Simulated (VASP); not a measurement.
# FeSi (P2_13) in VASP: relaxation of the atoms with PBEsol

Aim: the relaxation of the atoms of FeSi with PBEsol.

All numbers are computed with VASP 6.6.1; they aren't measurements. Logs are shortened: lines on timing, memory, paths and dates and some standing lists are left out, and cuts for length are marked.

### 1 The cell of the first run

It takes space group P2_13 (No. 198, cubic). Conventional cell: a = 4.490 Å, b = 4.490 Å, c = 4.490 Å, α = 90.00°, β = 90.00°, γ = 90.00°. Fe (site symmetry 3) has 7 Si at 2.29 to 2.53 Å and 6 Fe at 2.75 Å within 3.0 Å. Within 3.0 Å of Si (site symmetry 3) lie 7 Fe at 2.29 to 2.53 Å and 6 Si at 2.78 Å.

### 2 Relaxation of the atoms, PBEsol (11.31 Å³/atom)

The input, INCAR:

```
SYSTEM = FeSi
ALGO = Normal
EDIFF = 1E-6
EDIFFG = -0.01
ENCUT = 520
GGA = PS
IBRION = 2
ISIF = 2
ISMEAR = 0
LASPH = .True.
LCHARG = .False.
LREAL = .False.
LWAVE = .False.
NELM = 60
NSW = 50
PREC = Accurate
SIGMA = 0.01
```

The input, KPOINTS:

```
k-points
0
Gamma
  8 8 8
  0 0 0
```

The input, POSCAR:

```
FeSi
1.0
    4.4896385443      0.0000000000      0.0000000000
    0.0000000000      4.4896385443      0.0000000000
    0.0000000000      0.0000000000      4.4896385443
Fe Si
4 4
Direct
    0.1354904312      0.1354904312      0.1354904312
    0.3645095688      0.8645095688      0.6354904312
    0.6354904312      0.3645095688      0.8645095688
    0.8645095688      0.6354904312      0.3645095688
    0.8403651284      0.8403651284      0.8403651284
    0.6596348716      0.1596348716      0.3403651284
    0.3403651284      0.6596348716      0.1596348716
    0.1596348716      0.3403651284      0.6596348716
```

Potentials or basis: VASP PAW PBE potentials, release 64 (Fe, Si).

Started as:

```sh
cat potpaw_PBE.64/Fe/POTCAR potpaw_PBE.64/Si/POTCAR > POTCAR
mpirun -np 1 vasp_std > vasp.out
```

OUTCAR:

```text
SYSTEM = FeSi
   EDIFF = 1E-6
   EDIFFG = -0.01
   ENCUT = 520
   GGA = PS
   IBRION = 2
   ISIF = 2
   ISMEAR = 0
   LASPH = .True.
   LREAL = .False.
   NELM = 60
   NSW = 50
   PREC = Accurate

 ion  position               nearest neighbor table
   1  0.135  0.135  0.135-   5 2.29   6 2.33   8 2.33   7 2.33   6 2.53   8 2.53   7 2.53   3 2.75
                             4 2.75   2 2.75   2 2.75   4 2.75   3 2.75
   2  0.365  0.865  0.635-   6 2.29   5 2.33   7 2.33   8 2.33   7 2.53   5 2.53   8 2.53   1 2.75
                             1 2.75   3 2.75   3 2.75   4 2.75   4 2.75
   3  0.635  0.365  0.865-   7 2.29   6 2.33   8 2.33   5 2.33   8 2.53   6 2.53   5 2.53   1 2.75
                             4 2.75   2 2.75   2 2.75   4 2.75   1 2.75
   4  0.865  0.635  0.365-   8 2.29   7 2.33   5 2.33   6 2.33   5 2.53   7 2.53   6 2.53   1 2.75
                             3 2.75   2 2.75   1 2.75   2 2.75   3 2.75
   5  0.840  0.840  0.840-   1 2.29   2 2.33   4 2.33   3 2.33   2 2.53   4 2.53   3 2.53   6 2.78
                             7 2.78   8 2.78   6 2.78   8 2.78   7 2.78
   6  0.660  0.160  0.340-   2 2.29   1 2.33   3 2.33   4 2.33   3 2.53   1 2.53   4 2.53   8 2.78
                             5 2.78   5 2.78   7 2.78   7 2.78   8 2.78
   7  0.340  0.660  0.160-   3 2.29   2 2.33   4 2.33   1 2.33   4 2.53   2 2.53   1 2.53   8 2.78
                             5 2.78   8 2.78   6 2.78   6 2.78   5 2.78
   8  0.160  0.340  0.660-   4 2.29   3 2.33   1 2.33   2 2.33   1 2.53   3 2.53   2 2.53   7 2.78
                             5 2.78   7 2.78   5 2.78   6 2.78   6 2.78

  LATTYP: Found a simple cubic cell.
 ALAT       =     4.4896385443

  Lattice vectors:

 A1 = (   4.4896385443,   0.0000000000,   0.0000000000)
 A2 = (   0.0000000000,   4.4896385443,   0.0000000000)
 A3 = (   0.0000000000,   0.0000000000,   4.4896385443)

Analysis of symmetry for initial positions (statically):
=====================================================================
 Subroutine PRICEL returns:
 Original cell was already a primitive cell.

 Routine SETGRP: Setting up the symmetry group for a
 simple cubic supercell.

 Subroutine GETGRP returns: Found 12 space group operations
 (whereof  3 operations were pure point group operations)
 out of a pool of 48 trial point group operations.

The static configuration has the point symmetry C_3 .
 The point group associated with its full space group is T   .

Analysis of symmetry for dynamics (positions and initial velocities):
=====================================================================
 Subroutine PRICEL returns:
 Original cell was already a primitive cell.

 Routine SETGRP: Setting up the symmetry group for a
 simple cubic supercell.

 Subroutine GETGRP returns: Found 12 space group operations
 (whereof  3 operations were pure point group operations)
 out of a pool of 48 trial point group operations.

The dynamic configuration has the point symmetry C_3 .
 The point group associated with its full space group is T   .

 Subroutine INISYM returns: Found 12 space group operations
 (whereof  3 operations are pure point group operations),
 and found     1 'primitive' translations

----------------------------------------------------------------------------------------

                                     Primitive cell

  volume of cell :      90.4970

  direct lattice vectors                    reciprocal lattice vectors
     4.489638544  0.000000000  0.000000000     0.222735080  0.000000000  0.000000000
     0.000000000  4.489638544  0.000000000     0.000000000  0.222735080  0.000000000
     0.000000000  0.000000000  4.489638544     0.000000000  0.000000000  0.222735080

  length of vectors
     4.489638544  4.489638544  4.489638544     0.222735080  0.222735080  0.222735080

  position of ions in fractional coordinates (direct lattice)
     0.135490431  0.135490431  0.135490431
     0.364509569  0.864509569  0.635490431
     0.635490431  0.364509569  0.864509569
     0.864509569  0.635490431  0.364509569
     0.840365128  0.840365128  0.840365128
     0.659634872  0.159634872  0.340365128
     0.340365128  0.659634872  0.159634872
     0.159634872  0.340365128  0.659634872

  ion indices of the primitive-cell ions
   primitive index   ion index
                 1           1
                 2           2
                 3           3
                 4           4
                 5           5
                 6           6
                 7           7
                 8           8

----------------------------------------------------------------------------------------

 KPOINTS: k-points

Automatic generation of k-mesh.
 Grid dimensions read from file:
 generate k-points for:    8    8    8

 Generating k-lattice:

  Cartesian coordinates                     Fractional coordinates (reciprocal lattice)
     0.027841885  0.000000000  0.000000000     0.125000000  0.000000000  0.000000000
     0.000000000  0.027841885  0.000000000     0.000000000  0.125000000  0.000000000
     0.000000000  0.000000000  0.027841885     0.000000000  0.000000000  0.125000000

  Length of vectors
     0.027841885  0.027841885  0.027841885

  Shift w.r.t. Gamma in fractional coordinates (k-lattice)
     0.000000000  0.000000000  0.000000000

 Subroutine IBZKPT returns following result:
 ===========================================

 Found     45 irreducible k-points:

 Following reciprocal coordinates:
            Coordinates               Weight
  0.000000  0.000000  0.000000      1.000000
  0.125000  0.000000  0.000000      6.000000
  0.250000  0.000000  0.000000      6.000000
  0.375000  0.000000  0.000000      6.000000
  0.500000  0.000000  0.000000      3.000000
  0.125000  0.125000  0.000000     12.000000
[... 16 lines left out ...]
  0.250000  0.125000  0.125000     24.000000
  0.375000  0.125000  0.125000     24.000000
 [... further k-points ...]
   k-points           NKPTS =     45   k-points in BZ     NKDIM =     45   number of bands    NBANDS=     29
   number of dos      NEDOS =    301   number of ions     NIONS =      8
   total plane-waves  NPLWV =  46656
   dimension x,y,z NGX =    36 NGY =   36 NGZ =   36
   dimension x,y,z NGXF=    72 NGYF=   72 NGZF=   72
   ions per type =               4   4
   NGX,Y,Z   is equivalent  to a cutoff of  13.33, 13.33, 13.33 a.u.
   NGXF,Y,Z  is equivalent  to a cutoff of  26.66, 26.66, 26.66 a.u.
 SYSTEM =  FeSi
   PREC   = accura    normal or accurate (medium, high low for compatibility)
   ISTART =      0    job   : 0-new  1-cont  2-samecut
   ICHARG =      2    charge: 1-file 2-atom 10-const
   ISPIN  =      1    spin polarized calculation?
   LNONCOLLINEAR =      F non collinear calculations
   LSORBIT =      F    spin-orbit coupling
   LASPH  =      T    aspherical Exc in radial PAW
   ENCUT  =  520.0 eV  38.22 Ry    6.18 a.u.   8.35  8.35  8.35*2*pi/ulx,y,z
   NELM   =     60;   NELMIN=  2; NELMDL= -5     # of ELM steps
   EDIFF  = 0.1E-05   stopping-criterion for ELM
   LREAL  =      F    real-space projection
   EDIFFG = -.1E-01   stopping-criterion for IOM
   NSW    =     50    number of steps for IOM
   IBRION =      2    ionic relax: 0-MD 1-quasi-New 2-CG
   NFREE  =      1    steps in history (QN), initial steepest desc. (CG)
   ISIF   =      2    stress and relaxation
   ISYM   =      2    0-nonsym 1-usesym 2-fastsym
   POTIM  = 0.5000    time-step for ionic-motion
   TEBEG  =    0.0;   TEEND  =   0.0 temperature during run
   PSTRESS=    0.0 pullay stress
   NELECT =      48.0000    total number of electrons
   NUPDOWN=      -1.0000    fix difference up-down
   EMIN   =  10.00;   EMAX   =-10.00  energy-range for DOS
   EFERMI =   0.00;   METHOD = LEGACY
   ISMEAR =     0;   SIGMA  =   0.01  broadening in eV -4-tet -1-fermi 0-gaus
   EFERMI_NEDOS =   21; number of points for ismear=-14 and -15
   IALGO  =     38    algorithm
   IMIX   =      4    mixing-type and parameters
     AMIX     =   0.40;   BMIX     =  1.00
     AMIX_MAG =   1.60;   BMIX_MAG =  1.00
  volume/ion in A,a.u.               =      11.31        76.34
  Fermi-wavevector in a.u.,A,eV,Ry     =   1.325187  2.504240 23.893475  1.756121
  Thomas-Fermi vector in A             =   2.454666
   LORBIT       =      0    0 simple, 1 ext, 2 COOP (PROOUT), +10 PAW based schemes
   GGA     = PS    functional components
   LHFCALC =     F    Hartree Fock is set to
   AEXX    =    0.0000 exact exchange contribution
   IVDW    =     0    specifies the selected vdW correction
   LEPSILON=     F    determine dielectric tensor
   LRPA    =     F    only Hartree local field effects (RPA)
 conjugate gradient relaxation of ions
 non-spin polarized calculation
 Gauss-broadening in eV      SIGMA  =   0.01
  energy-cutoff  :      520.00
  volume of cell :       90.50
 maximum number of plane-waves:      2469
 NGX is ok and might be reduce to    36

--------------------------------------- Ionic step        1  -------------------------------------------

 number of electron      47.9999998 magnetization

 Free energy of the ion-electron system (eV)
  ---------------------------------------------------
  ext. energy  EPLUGINS =         0.00000000
  ---------------------------------------------------
  free energy    TOTEN  =       -63.63010672 eV

  energy without entropy =      -63.63010672  energy(sigma->0) =      -63.63010672

------------------------ aborting loop because EDIFF is reached ----------------------------------------

  FORCE on cell =-STRESS in cart. coord.  units (eV):
  Direction    XX          YY          ZZ          XY          YZ          ZX
  --------------------------------------------------------------------------------------
  -------------------------------------------------------------------------------------
  Total       -6.8317146     -6.8317146     -6.8317146      0.0000000      0.0000000      0.0000000
  in kB     -120.9500817   -120.9500817   -120.9500817      0.0000000      0.0000000      0.0000000
  external PRESSURE =    -120.9500817 kB  Pullay stress =       0.0000000 kB
[... 69 lines left out ...]
  energy  without entropy=      -63.6312361281  energy(sigma->0) =      -63.63123613

--------------------------------------- Ionic step        3  -------------------------------------------

 number of electron      47.9999983 magnetization

 Free energy of the ion-electron system (eV)
  ---------------------------------------------------
  ext. energy  EPLUGINS =         0.00000000
  ---------------------------------------------------
  free energy    TOTEN  =       -63.63162974 eV

  energy without entropy =      -63.63162974  energy(sigma->0) =      -63.63162974

 E-fermi :   9.3529     XC(G=0): -12.7594

 val. band max:        9.2548960091   @ k =   0.2500   0.1250   0.1250
 cond. band min:       9.3999753364   @ k =   0.2500   0.2500   0.0000
 fundamental gap:      0.1450793273
 Fermi energy:         9.3529332933

 k-point     1 :       0.0000    0.0000    0.0000
  band No.  band energies     occupation
      1      -3.7543      2.00000
      2       1.5144      2.00000
      3       1.5144      2.00000
      4       1.5144      2.00000
      5       4.3117      2.00000
      6       4.3117      2.00000
[... 757 lines left out ...]
     28      11.3083      0.00000
     29      11.6059      0.00000

 [... further k-points ...]

------------------------ aborting loop because EDIFF is reached ----------------------------------------

  FORCE on cell =-STRESS in cart. coord.  units (eV):
  Direction    XX          YY          ZZ          XY          YZ          ZX
  --------------------------------------------------------------------------------------
  -------------------------------------------------------------------------------------
  Total       -6.6343004     -6.6343004     -6.6343004      0.0000000      0.0000000      0.0000000
  in kB     -117.4550197   -117.4550197   -117.4550197      0.0000000      0.0000000      0.0000000
  external PRESSURE =    -117.4550197 kB  Pullay stress =       0.0000000 kB
[... 23 lines left out ...]
  FREE ENERGIE OF THE ION-ELECTRON SYSTEM (eV)
  ---------------------------------------------------
  free  energy   TOTEN  =       -63.6316297418 eV

  energy  without entropy=      -63.6316297418  energy(sigma->0) =      -63.63162974

 reached required accuracy - stopping structural energy minimisation
```

Run time: 3.4 min. Hardware: 1 thread of Intel Xeon (Emerald Rapids), shared host; peak memory 0.27 GiB.

Results:

- Free energy: -63.6316 eV
- Energy gained by relaxing: 0.2 meV/atom
- Ionic steps: 3
- Pressure after relaxing: -11.7 GPa
- Largest force after relaxing: 0.009 eV/Å
- Band gap on the k mesh: 0.15 eV (least direct gap 0.16 eV)

Forces on the atoms (eV/Å):
```
Fe  -0.005 -0.005 -0.005
Fe   0.005  0.005 -0.005
Fe  -0.005  0.005  0.005
Fe   0.005 -0.005  0.005
Si   0.003  0.003  0.003
Si  -0.003 -0.003  0.003
Si   0.003 -0.003 -0.003
Si  -0.003  0.003 -0.003
```

The path:
```csv
step,energy change (eV),largest force (eV/Å),pressure (GPa)
1,0.0000,0.0748,-12.10
2,-0.0011,0.0403,-11.89
3,-0.0015,0.0088,-11.75
```

Final structure:
```cif
data_structure
_symmetry_space_group_name_H-M 'P 1'
_symmetry_Int_Tables_number 1
_cell_length_a 4.4896
_cell_length_b 4.4896
_cell_length_c 4.4896
_cell_angle_alpha 90.000
_cell_angle_beta 90.000
_cell_angle_gamma 90.000
_cell_volume 90.50
loop_
_atom_site_label
_atom_site_type_symbol
_atom_site_fract_x
_atom_site_fract_y
_atom_site_fract_z
_atom_site_occupancy
Fe1 Fe 0.13460 0.13460 0.13460 1
Fe2 Fe 0.36540 0.86540 0.63460 1
Fe3 Fe 0.63460 0.36540 0.86540 1
Fe4 Fe 0.86540 0.63460 0.36540 1
Si1 Si 0.83982 0.83982 0.83982 1
Si2 Si 0.66018 0.16018 0.33982 1
Si3 Si 0.33982 0.66018 0.16018 1
Si4 Si 0.16018 0.33982 0.66018 1
```

Caveat: the PAW data sets were made with another functional, which shifts forces and pressure a little. Spin polarisation is off, so any magnetic state and its effect on volume and gap are missing.
